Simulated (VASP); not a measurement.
# SnO (Pmmn) in VASP: further runs, part 2 of 2

VASP 6.6.1.

### Step 3. Single point, HSE06 (uniaxial x strain +5.1%)

Contents of POSCAR:

```
SnO
1.0
    3.9856946740      0.0000000000      0.0000000000
    0.0000000000      3.7926488476      0.0000000000
    0.0000000000      0.0000000000      4.7582138718
Sn O
2 2
Direct
    0.5000000000      0.0000000000      0.2345358693
    0.0000000000      0.5000000000      0.7654641307
    0.0000000000      0.0000000000      0.0084748086
    0.5000000000      0.5000000000     -0.0084748086
```

Contents of INCAR.step1:

```
PREC     = Accurate       # precision mode
ENCUT    = 520            # plane-wave cutoff, eV
EDIFF    = 1E-5           # SCF threshold, eV
ISMEAR   = 0              # smearing method
SIGMA    = 0.01           # smearing width, eV
LREAL    = F              # projectors in reciprocal space
LASPH    = T              # aspherical terms in the spheres
NELM     = 120            # most SCF steps
ALGO     = Normal         # electronic algorithm
ISIF     = 2              # what is computed and relaxed
LWAVE    = T              # write WAVECAR
LCHARG   = F              # write CHGCAR
GGA      = PE             # functional
NBANDS   = 28             # bands
GGA_COMPAT= F            
KPAR     = 4
```

Contents of INCAR.step2:

```
PREC     = Accurate       # precision mode
ENCUT    = 520            # plane-wave cutoff, eV
EDIFF    = 1E-6           # SCF threshold, eV
ISMEAR   = 0              # smearing method
SIGMA    = 0.01           # smearing width, eV
LREAL    = F              # projectors in reciprocal space
LASPH    = T              # aspherical terms in the spheres
NELM     = 120            # most SCF steps
ALGO     = Normal         # electronic algorithm
ISIF     = 2              # what is computed and relaxed
LWAVE    = F              # write WAVECAR
LCHARG   = F              # write CHGCAR
GGA      = PE             # functional
LHFCALC  = T              # exact exchange
HFSCREEN = 0.2079         # screening, 1/A
PRECFOCK = Normal       
ISTART   = 1            
NBANDS   = 28             # bands
GGA_COMPAT= F            
KPAR     = 4
```

Contents of KPOINTS:

```
Automatic mesh
0
Gamma
  4 4 4
```

Potentials or basis: VASP PAW PBE potentials, release 64 (Sn_d, O).

Command:

```sh
$ cat potpaw_PBE.64/Sn_d/POTCAR potpaw_PBE.64/O/POTCAR > POTCAR
$ cp INCAR.step1 INCAR
$ mpirun -np 4 vasp_std > vasp.out
$ cp INCAR.step2 INCAR
$ mpirun -np 4 vasp_std > vasp.out
```

OUTCAR:

```text
PREC = Accurate
   ENCUT = 520
   EDIFF = 1E-6
   ISMEAR = 0
   LREAL = F
   LASPH = T
   NELM = 120
   ISIF = 2
   GGA = PE
   LHFCALC = T
   HFSCREEN = 0.2079
   PRECFOCK = Normal
   ISTART = 1

 ion  position               nearest neighbor table
   1  0.500  0.000  0.235-   4 2.22   4 2.22   3 2.26   3 2.26   2 3.54   2 3.54   2 3.54   2 3.54
                             2 3.73   2 3.73   2 3.73   2 3.73
   2  0.000  0.500  0.765-   3 2.22   3 2.22   4 2.26   4 2.26   1 3.54   1 3.54   1 3.54   1 3.54
                             1 3.73   1 3.73   1 3.73   1 3.73
   3  0.000  0.000  0.008-   2 2.22   2 2.22   1 2.26   1 2.26
   4  0.500  0.500  0.992-   1 2.22   1 2.22   2 2.26   2 2.26

  LATTYP: Found a simple orthorhombic cell.
 ALAT       =     3.7926488476
 B/A-ratio  =     1.0509000000
 C/A-ratio  =     1.2545885641

  Lattice vectors:

 A1 = (   0.0000000000,  -3.7926488476,   0.0000000000)
 A2 = (   3.9856946740,   0.0000000000,   0.0000000000)
 A3 = (   0.0000000000,   0.0000000000,   4.7582138718)

Analysis of symmetry for initial positions (statically):
=====================================================================
 Subroutine PRICEL returns:
 Original cell was already a primitive cell.

 Routine SETGRP: Setting up the symmetry group for a
 simple orthorhombic supercell.

 Subroutine GETGRP returns: Found  8 space group operations
 (whereof  4 operations were pure point group operations)
 out of a pool of  8 trial point group operations.

The static configuration has the point symmetry C_2v.
 The point group associated with its full space group is D_2h.

Analysis of symmetry for dynamics (positions and initial velocities):
=====================================================================
 Subroutine PRICEL returns:
 Original cell was already a primitive cell.

 Routine SETGRP: Setting up the symmetry group for a
 simple orthorhombic supercell.

 Subroutine GETGRP returns: Found  8 space group operations
 (whereof  4 operations were pure point group operations)
 out of a pool of  8 trial point group operations.

The dynamic configuration has the point symmetry C_2v.
 The point group associated with its full space group is D_2h.

 Subroutine INISYM returns: Found  8 space group operations
 (whereof  4 operations are pure point group operations),
 and found     1 'primitive' translations

----------------------------------------------------------------------------------------

                                     Primitive cell

  volume of cell :      71.9268

  direct lattice vectors                    reciprocal lattice vectors
     3.985694674  0.000000000  0.000000000     0.250897292  0.000000000  0.000000000
     0.000000000  3.792648848  0.000000000     0.000000000  0.263667964  0.000000000
     0.000000000  0.000000000  4.758213872     0.000000000  0.000000000  0.210162895

  length of vectors
     3.985694674  3.792648848  4.758213872     0.250897292  0.263667964  0.210162895

  position of ions in fractional coordinates (direct lattice)
     0.500000000  0.000000000  0.234535869
     0.000000000  0.500000000  0.765464131
     0.000000000  0.000000000  0.008474809
     0.500000000  0.500000000  0.991525191
[... 58 lines left out ...]
  0.250000  0.250000  0.500000      4.000000
  0.500000  0.250000  0.500000      2.000000
 [... further k-points ...]
   k-points           NKPTS =     27   k-points in BZ     NKDIM =     64   number of bands    NBANDS=     28
   number of dos      NEDOS =    301   number of ions     NIONS =      4
   total plane-waves  NPLWV =  30240
   dimension x,y,z NGX =    30 NGY =   28 NGZ =   36
   dimension x,y,z NGXF=    60 NGYF=   56 NGZF=   72
   ions per type =               2   2
   NGX,Y,Z   is equivalent  to a cutoff of  12.51, 12.27, 12.58 a.u.
   NGXF,Y,Z  is equivalent  to a cutoff of  25.03, 24.55, 25.16 a.u.
 SYSTEM =  unknown system
   PREC   = accura    normal or accurate (medium, high low for compatibility)
   ISTART =      1    job   : 0-new  1-cont  2-samecut
   ICHARG =      0    charge: 1-file 2-atom 10-const
   ISPIN  =      1    spin polarized calculation?
   LNONCOLLINEAR =      F non collinear calculations
   LSORBIT =      F    spin-orbit coupling
   LASPH  =      T    aspherical Exc in radial PAW
   ENCUT  =  520.0 eV  38.22 Ry    6.18 a.u.   7.41  7.05  8.85*2*pi/ulx,y,z
   NELM   =    120;   NELMIN=  2; NELMDL=  0     # of ELM steps
   EDIFF  = 0.1E-05   stopping-criterion for ELM
   LREAL  =      F    real-space projection
   EDIFFG = 0.1E-04   stopping-criterion for IOM
   NSW    =      0    number of steps for IOM
   IBRION =     -1    ionic relax: 0-MD 1-quasi-New 2-CG
   NFREE  =      0    steps in history (QN), initial steepest desc. (CG)
   ISIF   =      2    stress and relaxation
   ISYM   =      3    0-nonsym 1-usesym 2-fastsym
   POTIM  = 0.5000    time-step for ionic-motion
   TEBEG  =    0.0;   TEEND  =   0.0 temperature during run
   PSTRESS=    0.0 pullay stress
   NELECT =      40.0000    total number of electrons
   NUPDOWN=      -1.0000    fix difference up-down
   EMIN   =  10.00;   EMAX   =-10.00  energy-range for DOS
   EFERMI =   0.00;   METHOD = LEGACY
   ISMEAR =     0;   SIGMA  =   0.01  broadening in eV -4-tet -1-fermi 0-gaus
   EFERMI_NEDOS =   21; number of points for ismear=-14 and -15
   IALGO  =     38    algorithm
   IMIX   =      1    mixing-type and parameters
     AMIX     =   0.40;   BMIX     =  1.00
     AMIX_MAG =   1.60;   BMIX_MAG =  1.00
  volume/ion in A,a.u.               =      17.98       121.35
  Fermi-wavevector in a.u.,A,eV,Ry     =   1.346267  2.544076 24.659683  1.812436
  Thomas-Fermi vector in A             =   2.474113
   LORBIT       =      0    0 simple, 1 ext, 2 COOP (PROOUT), +10 PAW based schemes
   GGA     = PE    functional components
   LHFCALC =     T    Hartree Fock is set to
   PRECFOCK=normal    Normal, Fast or Accurate (Low or Medium for compatibility)
   ENCUT4O =  -1.0   cutoff for four orbital integrals eV
   NKREDX  =     1    reduce k-point grid by
   NKREDY  =     1    reduce k-point grid by
   NKREDZ  =     1    reduce k-point grid by
   AEXX    =    0.2500 exact exchange contribution
   HFSCREEN=    0.2079 screening length (either q_TF or 0.3 A-1)
   HFSCREENC=   0.2079 screening length for correlation (either q_TF or 0.3 A-1)
   ENCUTFOCK=  -1.0 apply spherical cutoff to Coloumb kernel
   IVDW    =     0    specifies the selected vdW correction
   LEPSILON=     F    determine dielectric tensor
   LRPA    =     F    only Hartree local field effects (RPA)
 non-spin polarized calculation
 Gauss-broadening in eV      SIGMA  =   0.01
  energy-cutoff  :      520.00
  volume of cell :       71.93
 maximum number of plane-waves:      1952
 NGX is ok and might be reduce to    30

 number of electron      40.0000009 magnetization

 Free energy of the ion-electron system (eV)
  ---------------------------------------------------
  ext. energy  EPLUGINS =         0.00000000
  ---------------------------------------------------
  free energy    TOTEN  =       -27.96299052 eV

  energy without entropy =      -27.96299052  energy(sigma->0) =      -27.96299052

 E-fermi :   6.3736     XC(G=0):  -8.3721

 val. band max:        6.3276478791   @ k =   0.0000   0.0000   0.0000
 cond. band min:       7.2004006910   @ k =   0.5000   0.5000   0.0000
 fundamental gap:      0.8727528119
 Fermi energy:         6.3736247459

 k-point     1 :       0.0000    0.0000    0.0000
  band No.  band energies     occupation
      1     -17.6685      2.00000
      2     -17.1782      2.00000
      3     -17.1766      2.00000
      4     -17.1744      2.00000
      5     -17.1256      2.00000
      6     -17.1191      2.00000
[... 733 lines left out ...]
     27      17.9733      0.00000
     28      17.9733      0.00000

 [... further k-points ...]

------------------------ aborting loop because EDIFF is reached ----------------------------------------

  FORCE on cell =-STRESS in cart. coord.  units (eV):
  Direction    XX          YY          ZZ          XY          YZ          ZX
  --------------------------------------------------------------------------------------
  -------------------------------------------------------------------------------------
  Total       -1.7437357     -1.4530241      0.3618270      0.0000000      0.0000000      0.0000000
  in kB      -38.8419146    -32.3662802      8.0597380      0.0000000      0.0000000      0.0000000
  external PRESSURE =     -21.0494856 kB  Pullay stress =       0.0000000 kB

 VOLUME and BASIS-vectors are now :
 -----------------------------------------------------------------------------
  energy-cutoff  :      520.00
  volume of cell :       71.93
      direct lattice vectors                 reciprocal lattice vectors
     3.985694674  0.000000000  0.000000000     0.250897292  0.000000000  0.000000000
     0.000000000  3.792648848  0.000000000     0.000000000  0.263667964  0.000000000
     0.000000000  0.000000000  4.758213872     0.000000000  0.000000000  0.210162895

 POSITION                                       TOTAL-FORCE (eV/Angst)
 -----------------------------------------------------------------------------------
      1.99285      0.00000      1.11597         0.000000      0.000000     -0.031711
      0.00000      1.89632      3.64224         0.000000      0.000000      0.031711
      0.00000      0.00000      0.04032         0.000000      0.000000     -0.010483
      1.99285      1.89632      4.71789         0.000000      0.000000      0.010483
 -----------------------------------------------------------------------------------
    total drift:                                0.000000     -0.000001      0.000003

  FREE ENERGIE OF THE ION-ELECTRON SYSTEM (eV)
  ---------------------------------------------------
  free  energy   TOTEN  =       -27.9629905247 eV

  energy  without entropy=      -27.9629905247  energy(sigma->0) =      -27.96299052
```

Wall time 55 min (4 MPI ranks of Oxide Virtual Turin-like, shared host); peak memory 0.31 GiB.

Results:

```
Free energy            : -27.9630 eV
Pressure               : -2.1 GPa
Largest force          : 0.032 eV/Å
Band gap on the k mesh : 0.87 eV (least direct gap 2.67 eV)
```

Forces in eV/Å, atoms in the order of the input:
```
Sn   0.000  0.000 -0.032
Sn   0.000  0.000  0.032
O    0.000  0.000 -0.010
O    0.000  0.000  0.010
```

Stress tensor (GPa, compression positive):
```
-3.88  0.00  0.00
 0.00 -3.24  0.00
 0.00  0.00  0.81
```

Caveat: the cell differs from its parent crystal (uniaxial x strain +5.1%); the PAW data sets were made with another functional, which shifts forces and pressure a little; spin-orbit coupling is left out, which moves the levels of the heavy elements. A k mesh can miss the band edges.
